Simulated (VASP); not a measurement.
Input of a VASP 6.6.1 run:

The input INCAR:

```
ALGO     = Fast           # electronic algorithm
EDIFF    = 1E-7           # SCF threshold, eV
EDIFFG   = -0.04          # ionic threshold
ENCUT    = 600            # plane-wave cutoff, eV
GGA      = PE             # functional
IBRION   = 2              # ionic algorithm
ISIF     = 3              # what is computed and relaxed
ISMEAR   = 0              # smearing method
ISYM     = 0            
LASPH    = T              # aspherical terms in the spheres
LCHARG   = F              # write CHGCAR
LREAL    = Auto         
LWAVE    = F              # write WAVECAR
NELM     = 100            # most SCF steps
NSW      = 70             # ionic steps
PREC     = Accurate       # precision mode
SIGMA    = 0.1            # smearing width, eV
```

Contents of KPOINTS:

```
Automatic mesh
0
Gamma
  2 2 2
  0.5 0.5 0.5
```

Contents of POSCAR:

```
Al2Cu
1.0
   -4.0892560448     -4.0892560448      5.7824626420
   -4.0892560448      4.0892560448     -5.7824626420
    4.0892560448     -4.0892560448     -5.7824626420
Al Cu
16 8
Direct
    0.2474171045      0.3778027146      0.1271893527
    0.7468254589      0.3754941045      0.1242860967
    0.2500717133      0.8764876363      0.1244460307
    0.7514445009      0.8758218994      0.1293584673
    0.2501878826      0.3769958701      0.6292204928
    0.7517828435      0.3754614086      0.6258335333
    0.2514598457      0.8756418316      0.6256918127
    0.7552795422      0.8787584340      0.6324666468
    0.2511458311      0.1238578198      0.3720251728
    0.7471008253      0.1205876433      0.3753553936
    0.2512785969      0.6256219603      0.3788328025
    0.7488978443      0.6221302543      0.3772219642
    0.2479983153      0.1263308721      0.8718076621
    0.7547628364      0.1281874625      0.8732636860
    0.2482321292      0.6217913486      0.8727421751
    0.4945790792      0.7463382034      0.2467951515
    0.7502667785      0.6279252218      0.8760043495
    0.4994518259      0.2495097916      0.2500472661
    0.0085862298      0.2571372453      0.2541197519
    0.9978095083      0.7483189443      0.2524076679
    0.4984575235      0.2486985345      0.7504959020
    0.9984736064      0.2437558023      0.7502582282
    0.4989427481      0.7468853077      0.7478863246
    0.9952892950      0.7496863976      0.7479737533
```

Potentials or basis: VASP PAW PBE potentials, release 64 (Al, Cu).

Launch:

```bash
$ cat potpaw_PBE.64/Al/POTCAR potpaw_PBE.64/Cu/POTCAR > POTCAR
$ mpirun -np 1 vasp_std > vasp.out
```

Task: Estimate the relaxed cell.

Result: a = 8.392 Å, b = 8.386 Å, c = 8.392 Å, α = 84.74°, β = 123.56°, γ = 122.63°.

Task: Predict the relaxed volume.

Result: 16.50 Å³/atom.

Task: Predict the space group after relaxing (to 0.1 Å).

Result: Cm (No. 8).

Task: Estimate the band gap on the k mesh.

Result: Zero (bands 68 and 69 overlap by 0.91 eV).

Forces in eV/Å, atoms in the order of the input:
```
Al  -0.009 -0.001 -0.023
Al   0.000  0.021  0.005
Al   0.008  0.010 -0.008
Al  -0.010 -0.001 -0.007
Al   0.000 -0.019  0.006
Al   0.026  0.001  0.025
Al  -0.007  0.004 -0.007
Al   0.003 -0.019 -0.009
Al   0.000 -0.005  0.001
Al  -0.031 -0.001 -0.020
Al  -0.002  0.001 -0.009
Al   0.001 -0.005  0.005
Al  -0.011  0.003  0.032
Al  -0.003  0.007  0.001
Al   0.000 -0.002 -0.001
Al  -0.012  0.000 -0.004
Cu   0.014  0.002 -0.002
Cu   0.000  0.014  0.003
Cu  -0.006  0.004  0.002
Cu   0.006 -0.002 -0.005
Cu  -0.012 -0.001 -0.002
Cu   0.003 -0.017  0.010
Cu   0.010  0.005  0.001
Cu   0.032 -0.001  0.006
```

Caveat: the k points lie up to 0.47 Å⁻¹ apart in the final cell, too coarse for converged energies and pressures of a metal.

The PBE cell relaxation behind this (24 atoms in its input) took 1.8 h of wall time on one MPI rank of AMD EPYC 7R13 (Zen 3). The host was shared with other jobs, which can slow a run.
